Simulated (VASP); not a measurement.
# Ir (P6_3/mmc) in VASP: a series of runs

Runs on Ir. Level: r2SCAN. Tasks: single point.

All numbers are computed with VASP 6.6.1; they aren't measurements. Logs are shortened: lines on timing, memory, paths and dates and some standing lists are left out, and cuts for length are marked.

## (1) The cell of the first run

The structure is hexagonal, space group P6_3/mmc (No. 194). The conventional cell has a = 2.589 Å, b = 2.589 Å, c = 5.039 Å, α = 90.00°, β = 90.00°, γ = 120.00°. Within 3.4 Å of Ir (site symmetry -6m2) lie 12 Ir at 2.59 to 2.93 Å.

This isn't the form of Ir at room conditions, which is fcc.

## (2) Single point, r2SCAN

POSCAR reads:

```
Ir
1.0
    2.5891457279      0.0000000000      0.0000000000
   -1.2945728639      2.2422659744      0.0000000000
    0.0000000000      0.0000000000      5.0390107936
Ir
2
Direct
    0.6666666667      0.3333333333      0.7500000000
    0.3333333333      0.6666666667      0.2500000000
```

INCAR.step1 reads:

```
PREC = Accurate
ENCUT = 520
ISMEAR = 0
SIGMA = 0.15
LREAL = F
LASPH = T
NELM = 60
NBANDS = 16
GGA = PE
ALGO = Normal
EDIFF = 1E-4
LWAVE = T
LCHARG = F
```

INCAR.step2 reads:

```
PREC = Accurate
ENCUT = 520
EDIFF = 1E-6
ISMEAR = 0
SIGMA = 0.15
LREAL = F
LASPH = T
NELM = 60
ALGO = Normal
ISIF = 2
LWAVE = F
LCHARG = F
METAGGA = R2SCAN
LMIXTAU = T
NBANDS = 16
ISTART = 1
```

KPOINTS reads:

```
Automatic mesh
0
Gamma
  24 24 12
```

Potentials or basis: VASP PAW PBE potentials, release 64 (Ir).

Run with:

```bash
$ cat potpaw_PBE.64/Ir/POTCAR > POTCAR
$ cp INCAR.step1 INCAR
$ mpirun -np 1 vasp_std > vasp.out
$ cp INCAR.step2 INCAR
$ mpirun -np 1 vasp_std > vasp.out
```

OUTCAR:

```text
PREC = Accurate
   ENCUT = 520
   EDIFF = 1E-6
   ISMEAR = 0
   LREAL = F
   LASPH = T
   NELM = 60
   ISIF = 2
   METAGGA = R2SCAN
   ISTART = 1

 ion  position               nearest neighbor table
   1  0.667  0.333  0.750-   2 2.93   2 2.93   2 2.93   2 2.93   2 2.93   2 2.93
   2  0.333  0.667  0.250-   1 2.93   1 2.93   1 2.93   1 2.93   1 2.93   1 2.93

  LATTYP: Found a hexagonal cell.
 ALAT       =     2.5891457279
 C/A-ratio  =     1.9462059394

  Lattice vectors:

 A1 = (   2.5891457279,   0.0000000000,   0.0000000000)
 A2 = (  -1.2945728639,   2.2422659744,   0.0000000000)
 A3 = (   0.0000000000,   0.0000000000,   5.0390107936)

Analysis of symmetry for initial positions (statically):
=====================================================================
 Subroutine PRICEL returns:
 Original cell was already a primitive cell.

 Routine SETGRP: Setting up the symmetry group for a
 hexagonal supercell.

 Subroutine GETGRP returns: Found 24 space group operations
 (whereof 12 operations were pure point group operations)
 out of a pool of 24 trial point group operations.

The static configuration has the point symmetry D_3d.
 The point group associated with its full space group is D_6h.

Analysis of symmetry for dynamics (positions and initial velocities):
=====================================================================
 Subroutine PRICEL returns:
 Original cell was already a primitive cell.

 Routine SETGRP: Setting up the symmetry group for a
 hexagonal supercell.

 Subroutine GETGRP returns: Found 24 space group operations
 (whereof 12 operations were pure point group operations)
 out of a pool of 24 trial point group operations.

The dynamic configuration has the point symmetry D_3d.
 The point group associated with its full space group is D_6h.

 Subroutine INISYM returns: Found 24 space group operations
 (whereof 12 operations are pure point group operations),
 and found     1 'primitive' translations

----------------------------------------------------------------------------------------

                                     Primitive cell

  volume of cell :      29.2542

  direct lattice vectors                    reciprocal lattice vectors
     2.589145728  0.000000000  0.000000000     0.386227777  0.222988711  0.000000000
    -1.294572864  2.242265974  0.000000000     0.000000000  0.445977423  0.000000000
     0.000000000  0.000000000  5.039010794     0.000000000  0.000000000  0.198451649

  length of vectors
     2.589145728  2.589145728  5.039010794     0.445977423  0.445977423  0.198451649

  position of ions in fractional coordinates (direct lattice)
     0.666666667  0.333333333  0.750000000
     0.333333333  0.666666667  0.250000000

  ion indices of the primitive-cell ions
   primitive index   ion index
                 1           1
                 2           2

----------------------------------------------------------------------------------------

 KPOINTS: Automatic mesh

Automatic generation of k-mesh.
 Grid dimensions read from file:
 generate k-points for:   24   24   12

 Generating k-lattice:

  Cartesian coordinates                     Fractional coordinates (reciprocal lattice)
     0.016092824  0.009291196  0.000000000     0.041666667  0.000000000  0.000000000
     0.000000000  0.018582393  0.000000000     0.000000000  0.041666667  0.000000000
     0.000000000  0.000000000  0.016537637     0.000000000  0.000000000  0.083333333

  Length of vectors
     0.018582393  0.018582393  0.016537637

  Shift w.r.t. Gamma in fractional coordinates (k-lattice)
     0.000000000  0.000000000  0.000000000

 Subroutine IBZKPT returns following result:
 ===========================================

 Found    427 irreducible k-points:

 Following reciprocal coordinates:
            Coordinates               Weight
  0.000000  0.000000  0.000000      1.000000
  0.041667  0.000000  0.000000      6.000000
  0.083333 -0.000000  0.000000      6.000000
  0.125000 -0.000000  0.000000      6.000000
  0.166667 -0.000000  0.000000      6.000000
  0.208333  0.000000  0.000000      6.000000
[... 16 lines left out ...]
  0.416667  0.041667  0.000000     12.000000
  0.458333  0.041667  0.000000     12.000000
 [... further k-points ...]
   k-points           NKPTS =    427   k-points in BZ     NKDIM =    427   number of bands    NBANDS=     16
   number of dos      NEDOS =    301   number of ions     NIONS =      2
   total plane-waves  NPLWV =  16000
   dimension x,y,z NGX =    20 NGY =   20 NGZ =   40
   dimension x,y,z NGXF=    40 NGYF=   40 NGZF=   80
   ions per type =               2
   NGX,Y,Z   is equivalent  to a cutoff of  12.84, 12.84, 13.20 a.u.
   NGXF,Y,Z  is equivalent  to a cutoff of  25.68, 25.68, 26.39 a.u.
 SYSTEM =  unknown system
   PREC   = accura    normal or accurate (medium, high low for compatibility)
   ISTART =      1    job   : 0-new  1-cont  2-samecut
   ICHARG =      0    charge: 1-file 2-atom 10-const
   ISPIN  =      1    spin polarized calculation?
   LNONCOLLINEAR =      F non collinear calculations
   LSORBIT =      F    spin-orbit coupling
   LASPH  =      T    aspherical Exc in radial PAW
   ENCUT  =  520.0 eV  38.22 Ry    6.18 a.u.   4.81  4.81  9.37*2*pi/ulx,y,z
   NELM   =     60;   NELMIN=  2; NELMDL=  0     # of ELM steps
   EDIFF  = 0.1E-05   stopping-criterion for ELM
   LREAL  =      F    real-space projection
   EDIFFG = 0.1E-04   stopping-criterion for IOM
   NSW    =      0    number of steps for IOM
   IBRION =     -1    ionic relax: 0-MD 1-quasi-New 2-CG
   NFREE  =      0    steps in history (QN), initial steepest desc. (CG)
   ISIF   =      2    stress and relaxation
   ISYM   =      2    0-nonsym 1-usesym 2-fastsym
   POTIM  = 0.5000    time-step for ionic-motion
   TEBEG  =    0.0;   TEEND  =   0.0 temperature during run
   PSTRESS=    0.0 pullay stress
   NELECT =      18.0000    total number of electrons
   NUPDOWN=      -1.0000    fix difference up-down
   EMIN   =  10.00;   EMAX   =-10.00  energy-range for DOS
   EFERMI =   0.00;   METHOD = LEGACY
   ISMEAR =     0;   SIGMA  =   0.15  broadening in eV -4-tet -1-fermi 0-gaus
   EFERMI_NEDOS =   21; number of points for ismear=-14 and -15
   IALGO  =     38    algorithm
   IMIX   =      4    mixing-type and parameters
     AMIX     =   0.40;   BMIX     =  1.00
     AMIX_MAG =   1.60;   BMIX_MAG =  1.00
  volume/ion in A,a.u.               =      14.63        98.71
  Fermi-wavevector in a.u.,A,eV,Ry     =   1.392417  2.631287 26.379323  1.938826
  Thomas-Fermi vector in A             =   2.516162
   LORBIT       =      0    0 simple, 1 ext, 2 COOP (PROOUT), +10 PAW based schemes
   METAGGA = R2SCAN    functional components
   LHFCALC =     F    Hartree Fock is set to
   AEXX    =    0.0000 exact exchange contribution
   IVDW    =     0    specifies the selected vdW correction
   LEPSILON=     F    determine dielectric tensor
   LRPA    =     F    only Hartree local field effects (RPA)
 non-spin polarized calculation
 Gauss-broadening in eV      SIGMA  =   0.15
  energy-cutoff  :      520.00
  volume of cell :       29.25
 maximum number of plane-waves:       807
 NGX is ok and might be reduce to    20

 number of electron      18.0000002 magnetization

 Free energy of the ion-electron system (eV)
  ---------------------------------------------------
  ext. energy  EPLUGINS =         0.00000000
  ---------------------------------------------------
  free energy    TOTEN  =      -103.83865807 eV

  energy without entropy =     -103.81187583  energy(sigma->0) =     -103.82526695

 E-fermi :   9.5018     XC(G=0): -15.0337

 val. band max:        9.5006748077   @ k =   0.0833   0.0417   0.5000
 cond. band min:       9.5072932213   @ k =   0.2917   0.0833   0.1667
 fundamental gap:      0.0066184136
 Fermi energy:         9.5018229699

 k-point     1 :       0.0000    0.0000    0.0000
  band No.  band energies     occupation
      1      -1.5469      2.00000
      2       0.8468      2.00000
      3       4.2226      2.00000
      4       5.8946      2.00000
      5       5.8946      2.00000
      6       6.1846      2.00000
[... 8 lines left out ...]
     15      26.0573      0.00000
     16      27.7141      0.00000

 k-point     2 :       0.0417    0.0000    0.0000
  band No.  band energies     occupation
      1      -1.4633      2.00000
      2       0.9343      2.00000
      3       4.2605      2.00000
      4       5.8387      2.00000
      5       5.9663      2.00000
      6       6.1274      2.00000
[... 8 lines left out ...]
     15      26.2113      0.00000
     16      27.8735      0.00000

 k-point     3 :       0.0833   -0.0000    0.0000
  band No.  band energies     occupation
      1      -1.2170      2.00000
      2       1.1884      2.00000
      3       4.3650      2.00000
      4       5.6894      2.00000
      5       5.9743      2.00000
      6       6.1796      2.00000
[... 8 lines left out ...]
     15      26.6357      0.00000
     16      28.3182      0.00000

 k-point     4 :       0.1250   -0.0000    0.0000
  band No.  band energies     occupation
      1      -0.8233      2.00000
      2       1.5805      2.00000
      3       4.4975      2.00000
      4       5.4896      2.00000
      5       5.8023      2.00000
      6       6.1372      2.00000
[... 8 lines left out ...]
     15      27.1642      0.00000
     16      28.9048      0.00000
[... 324 lines left out ...]
 k-point    22 :       0.3750    0.0417    0.0000
  band No.  band energies     occupation
      1       1.8447      2.00000
      2       2.0816      2.00000
      3       3.0955      2.00000
      4       5.4347      2.00000
      5       5.4613      2.00000
      6       6.9441      2.00000
[... 8 lines left out ...]
     15      24.1830      0.00000
     16      24.5854      0.00000

 k-point    23 :       0.4167    0.0417    0.0000
  band No.  band energies     occupation
      1       1.7949      2.00000
      2       1.9716      2.00000
      3       2.9186      2.00000
      4       5.2533      2.00000
      5       5.9095      2.00000
      6       7.0790      2.00000
[... 8 lines left out ...]
     15      22.8973      0.00000
     16      23.7600      0.00000

 k-point    24 :       0.4583    0.0417    0.0000
  band No.  band energies     occupation
      1       1.7472      2.00000
      2       1.9227      2.00000
      3       2.8296      2.00000
      4       5.1612      2.00000
      5       6.2220      2.00000
      6       7.0276      2.00000
[... 8 lines left out ...]
     15      21.4403      0.00000
     16      23.5216      0.00000

 [... further k-points ...]

------------------------ aborting loop because EDIFF is reached ----------------------------------------

  FORCE on cell =-STRESS in cart. coord.  units (eV):
  Direction    XX          YY          ZZ          XY          YZ          ZX
  --------------------------------------------------------------------------------------
  -------------------------------------------------------------------------------------
  Total        5.6747028      5.6747028     -6.5726325      0.0000000     -0.0000000      0.0000000
  in kB      310.7883928    310.7883928   -359.9656184      0.0000000     -0.0000000      0.0000000
  external PRESSURE =      87.2037224 kB  Pullay stress =       0.0000000 kB

 VOLUME and BASIS-vectors are now :
 -----------------------------------------------------------------------------
  energy-cutoff  :      520.00
  volume of cell :       29.25
      direct lattice vectors                 reciprocal lattice vectors
     2.589145728  0.000000000  0.000000000     0.386227777  0.222988711  0.000000000
    -1.294572864  2.242265974  0.000000000     0.000000000  0.445977423  0.000000000
     0.000000000  0.000000000  5.039010794     0.000000000  0.000000000  0.198451649

 POSITION                                       TOTAL-FORCE (eV/Angst)
 -----------------------------------------------------------------------------------
      1.29457      0.74742      3.77926        -0.000000      0.000000      0.000000
     -0.00000      1.49484      1.25975         0.000000     -0.000000      0.000000
 -----------------------------------------------------------------------------------
    total drift:                               -0.000000      0.000000     -0.000000

  FREE ENERGIE OF THE ION-ELECTRON SYSTEM (eV)
  ---------------------------------------------------
  free  energy   TOTEN  =      -103.8386580677 eV

  energy  without entropy=     -103.8118758315  energy(sigma->0) =     -103.82526695
```

Run time: 13 min. Hardware: 1 thread of Intel Xeon 8259CL, shared host; peak memory 0.29 GiB.

Results:

- Free energy: -103.8387 eV
- Pressure: 8.7 GPa
- Band gap on the k mesh: zero (bands 9 and 10 overlap by 3.62 eV)

Levels at points of the mesh, in eV from the Fermi level:
| k point | band 7 | band 8 | band 9 | band 10 | band 11 | band 12 |
| --- | --- | --- | --- | --- | --- | --- |
| (0.00, 0.00, 0.00) | -3.32 | -1.94 | -0.64 | -0.64 | 0.69 | 0.69 |
| (0.50, 0.00, 0.00) | -2.26 | 0.46 | 2.18 | 2.31 | 3.42 | 5.02 |
| (0.00, 0.00, 0.50) | -3.53 | -3.53 | 0.12 | 0.12 | 0.12 | 0.12 |
| (0.50, 0.00, 0.50) | -0.60 | -0.60 | 2.16 | 2.16 | 2.25 | 2.25 |

Caveat: the stress differs along the axes, from -36 to 31 GPa; the PAW data sets were made with another functional, which shifts forces and pressure a little; spin-orbit coupling is left out, which moves the levels of the heavy elements.

## (3) Single point, r2SCAN

POSCAR reads:

```
Ir
1.0
    2.8289219662      0.0000000000      0.0000000000
   -1.4144609831      2.4499182881      0.0000000000
    0.0000000000      0.0000000000      4.2210096285
Ir
2
Direct
    0.6666666667      0.3333333333      0.7500000000
    0.3333333333      0.6666666667      0.2500000000
```

INCAR.step1 reads:

```
ALGO = Normal
EDIFF = 1E-4
ENCUT = 520
GGA = PE
ISMEAR = 0
LASPH = T
LCHARG = F
LREAL = F
LWAVE = T
NBANDS = 16
NELM = 100
PREC = Accurate
SIGMA = 0.15
```

INCAR.step2 reads:

```
ALGO = Normal
EDIFF = 1E-7
ENCUT = 520
ISIF = 2
ISMEAR = 0
ISTART = 1
LASPH = T
LCHARG = F
LMIXTAU = T
LREAL = F
LWAVE = F
METAGGA = R2SCAN
NBANDS = 16
NELM = 100
PREC = Accurate
SIGMA = 0.15
```

KPOINTS reads:

```
k-points
0
Gamma
  24 24 12
```

Potentials or basis: VASP PAW PBE potentials, release 64 (Ir).

Run with:

```bash
$ cat potpaw_PBE.64/Ir/POTCAR > POTCAR
$ cp INCAR.step1 INCAR
$ mpirun -np 1 vasp_std > vasp.out
$ cp INCAR.step2 INCAR
$ mpirun -np 1 vasp_std > vasp.out
```

OUTCAR:

```text
EDIFF = 1E-7
   ENCUT = 520
   ISIF = 2
   ISMEAR = 0
   ISTART = 1
   LASPH = T
   LREAL = F
   METAGGA = R2SCAN
   NELM = 100
   PREC = Accurate

 ion  position               nearest neighbor table
   1  0.667  0.333  0.750-   2 2.67   2 2.67   2 2.67   2 2.67   2 2.67   2 2.67
   2  0.333  0.667  0.250-   1 2.67   1 2.67   1 2.67   1 2.67   1 2.67   1 2.67

  LATTYP: Found a hexagonal cell.
 ALAT       =     2.8289219662
 C/A-ratio  =     1.4920912202

  Lattice vectors:
[... 645 lines left out ...]
 [... further k-points ...]

------------------------ aborting loop because EDIFF is reached ----------------------------------------

  FORCE on cell =-STRESS in cart. coord.  units (eV):
  Direction    XX          YY          ZZ          XY          YZ          ZX
  --------------------------------------------------------------------------------------
  -------------------------------------------------------------------------------------
  Total       -2.0807314     -2.0807314      2.3754038     -0.0000000     -0.0000000      0.0000000
  in kB     -113.9561329   -113.9561329    130.0945549     -0.0000000     -0.0000000      0.0000000
  external PRESSURE =     -32.6059036 kB  Pullay stress =       0.0000000 kB

 VOLUME and BASIS-vectors are now :
 -----------------------------------------------------------------------------
  energy-cutoff  :      520.00
  volume of cell :       29.25
      direct lattice vectors                 reciprocal lattice vectors
     2.828921966  0.000000000  0.000000000     0.353491546  0.204088439  0.000000000
    -1.414460983  2.449918288  0.000000000     0.000000000  0.408176879  0.000000000
     0.000000000  0.000000000  4.221009629     0.000000000  0.000000000  0.236910144

 POSITION                                       TOTAL-FORCE (eV/Angst)
 -----------------------------------------------------------------------------------
      1.41446      0.81664      3.16576        -0.000000     -0.000000      0.000000
     -0.00000      1.63328      1.05525         0.000000      0.000000      0.000000
 -----------------------------------------------------------------------------------
    total drift:                               -0.000000      0.000000     -0.000000

  FREE ENERGIE OF THE ION-ELECTRON SYSTEM (eV)
  ---------------------------------------------------
  free  energy   TOTEN  =      -104.4236307148 eV

  energy  without entropy=     -104.3912695177  energy(sigma->0) =     -104.40745012
```

Wall time 14 min (1 thread of Intel Xeon 8259CL, shared host); peak memory 0.3 GiB.

What came out:

| Property | Result |
| --- | --- |
| Free energy | -104.4236 eV |
| Pressure | -3.3 GPa |
| Band gap on the k mesh | zero (bands 9 and 10 overlap by 2.93 eV) |

Levels at points of the mesh, in eV from the Fermi level:
| k point | band 6 | band 7 | band 8 | band 9 | band 10 | band 11 | band 12 | band 13 |
| --- | --- | --- | --- | --- | --- | --- | --- | --- |
| (0.00, 0.00, 0.00) | -3.12 | -3.12 | -3.08 | -3.08 | 0.17 | 0.21 | 0.21 | 8.29 |
| (0.50, 0.00, 0.00) | -3.14 | -2.48 | 0.08 | 0.71 | 1.28 | 2.60 | 3.94 | 8.92 |
| (0.00, 0.00, 0.50) | -4.31 | -4.06 | -4.06 | -0.43 | -0.43 | -0.43 | -0.43 | 14.34 |
| (0.50, 0.00, 0.50) | -2.53 | -1.04 | -1.04 | 0.49 | 0.49 | 1.92 | 1.92 | 7.58 |

Caveat: the stress differs along the axes, from -11 to 13 GPa; the PAW data sets were made with another functional, which shifts forces and pressure a little; spin-orbit coupling is left out, which moves the levels of the heavy elements.

(Part 1 of 2 ends here.)
